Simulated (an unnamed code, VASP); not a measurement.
# ZnS: VASP beside the unnamed code

```
CELL_PARAMETERS angstrom
0.00000 2.69536 2.69536
2.69536 0.00000 2.69536
2.69536 2.69536 0.00000
ATOMIC_POSITIONS crystal
Zn 0.00000 0.00000 0.00000
S 0.25000 0.25000 0.25000
```

Alike in both runs: functional r2SCAN; k mesh 6 × 6 × 6; occupations gaussian, width 0.02 eV; no spin polarisation.

The unnamed code relaxed the structure, and its values are those at the end. VASP's run is a single point on that final structure, the one shown.

|  | VASP | unnamed code |
| --- | --- | --- |
| version | VASP 6.6.1 | unnamed code |
| potentials or method | VASP PAW PBE potentials, release 64 (Zn, S) | scalar-relativistic, plane waves, PAW |
| plane-wave cutoff (eV) | 550 | 500 |
| valence electrons in the cell | 18 | 18 |

The unnamed code gave:

```
gap on the k mesh at the Fermi level (eV) : 2.70
least direct gap on the mesh (eV)         : 2.70
pressure (GPa)                            : 0.0
```

Question: What did VASP give for the same quantities?

Answer: gap on the k mesh at the Fermi level (eV): 2.71; least direct gap on the mesh (eV): 2.71; pressure (GPa): -0.1.

VASP's potentials were made for PBE, not for r2SCAN.

Run times:

|  | VASP | unnamed code |
| --- | --- | --- |
| wall time | not given | 4.6 s |
| run on | 1 core | 4 threads |
| processor | Intel Xeon 8259CL | Intel Xeon Platinum 8488C (Sapphire Rapids) |
| launch command | `mpirun -np 1 vasp_std > vasp.out` | `dft run input.yaml --threads 4 --pin off --max-ram 10240MiB --backend cpu --events-out ev --progress --plain --runs-dir out` |

Each run was timed once on a shared host, so it is rough. The unnamed code's time covers its whole relaxation, of 4 steps. The unnamed code was a development build. These times show the scale of the cost.
